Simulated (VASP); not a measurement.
TlCl: single point with PBE

TlCl:

```
CELL_PARAMETERS angstrom
3.83400 0.00000 0.00000
0.00000 3.83400 0.00000
0.00000 0.00000 3.94902
ATOMIC_POSITIONS crystal
Tl 0.00000 0.00000 0.00000
Cl 0.50000 0.50000 0.50000
```

| Item | Value |
| --- | --- |
| Program | VASP 6.6.1 |
| Task | single point |
| Functional | PBE |
| Potentials or basis | VASP PAW PBE potentials, release 64 (Tl_d, Cl) |
| Cutoff | 500 eV |
| k mesh | 6 × 6 × 6 |
| Occupations | fermi-dirac, width 0.05 eV |
| Spin | no spin polarisation |
| Dipole correction | no |
| Further INCAR settings | ALGO = Normal; EDIFF = 1e-06; NBANDS = 17 |

* Pressure: 0.4 GPa
* Band gap on the k mesh: 2.05 eV (least direct gap 2.11 eV)

Stress tensor (GPa, compression positive):
```
 0.70  0.00  0.00
 0.00  0.70  0.00
 0.00  0.00 -0.09
```

Levels at points of the mesh, in eV from the valence-band top:
| k point | band 7 | band 8 | band 9 | band 10 | band 11 | band 12 | band 13 | band 14 |
| --- | --- | --- | --- | --- | --- | --- | --- | --- |
| (0.00, 0.00, 0.00) | -4.52 | -1.54 | -1.35 | -1.35 | 7.47 | 7.77 | 7.79 | 7.79 |
| (0.50, 0.00, 0.00) | -5.25 | -1.10 | -0.96 | -0.05 | 2.05 | 6.26 | 6.77 | 8.86 |
| (0.50, 0.50, 0.00) | -3.23 | -2.79 | -2.79 | -1.04 | 4.73 | 4.73 | 8.10 | 8.30 |
| (0.00, 0.00, 0.50) | -5.40 | -0.98 | -0.98 | 0.00 | 2.25 | 6.60 | 6.60 | 8.91 |
| (0.50, 0.00, 0.50) | -3.41 | -2.83 | -2.81 | -0.93 | 4.72 | 5.04 | 8.43 | 8.49 |
| (0.50, 0.50, 0.50) | -2.22 | -1.92 | -1.92 | -1.86 | 2.55 | 2.55 | 2.77 | 12.36 |

It took 10 s on 1 thread of Intel(R) Xeon(R) 6975P-C (Granite Rapids) (shared host), peak memory 0.18 GiB.

Caveat: spin-orbit coupling is left out, which moves the levels of the heavy elements. PBE gaps usually lie below the measured ones, often by a third to a half.
